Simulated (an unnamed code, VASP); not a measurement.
## Two plane-wave programs on BN

```
CELL_PARAMETERS angstrom
2.61581 0.00000 0.00000
-1.30790 2.16352 0.00000
0.00000 0.00000 4.06374
ATOMIC_POSITIONS crystal
B 0.66667 0.33333 0.99971
B 0.33333 0.66667 0.49971
N 0.66667 0.33333 0.62529
N 0.33333 0.66667 0.12529
```

Change from the starting cell: strain +e along x and -e along y +0.0233, strain +e along z and -e/2 along x and y -0.0267.

Alike in both runs: task relaxation of the atoms; functional LDA; k mesh 12 × 12 × 6; occupations gaussian, width 0.05 eV; no spin polarisation.

|  | VASP | unnamed code |
| --- | --- | --- |
| version | VASP 6.6.1 | unnamed code |
| potentials or method | VASP PAW LDA potentials, release 64 (B, N) | scalar-relativistic, plane waves, PAW |
| plane-wave cutoff (eV) | 520 | 520 |
| valence electrons in the cell | 16 | 16 |

```csv
,VASP,unnamed code,unnamed code less VASP
"gap on the k mesh at the Fermi level, each at its own relaxed structure (eV)",4.97,5.00,+0.026
```

LDA's correlation is that of Perdew and Zunger in VASP and of Perdew and Wang (1992) in the unnamed code. The unnamed code's warnings: stress scf threshold loose.

How long it took:

|  | VASP | unnamed code |
| --- | --- | --- |
| wall time | not given | 47 s |
| run on | 1 core | 1 thread |
| processor | Intel Xeon Platinum 8375C (Ice Lake) | Arm Neoverse N1 |
| launch command | `mpirun -np 1 vasp_std > vasp.out` | `dft run input.yaml --threads 1 --pin off --max-ram 2048MiB --backend cpu --events-out ev --progress --plain --runs-dir out` |

Each run was timed once on a shared host, so it is rough. The unnamed code's time covers its whole relaxation, of 4 steps. The unnamed code was a development build. These times show the scale of the cost.
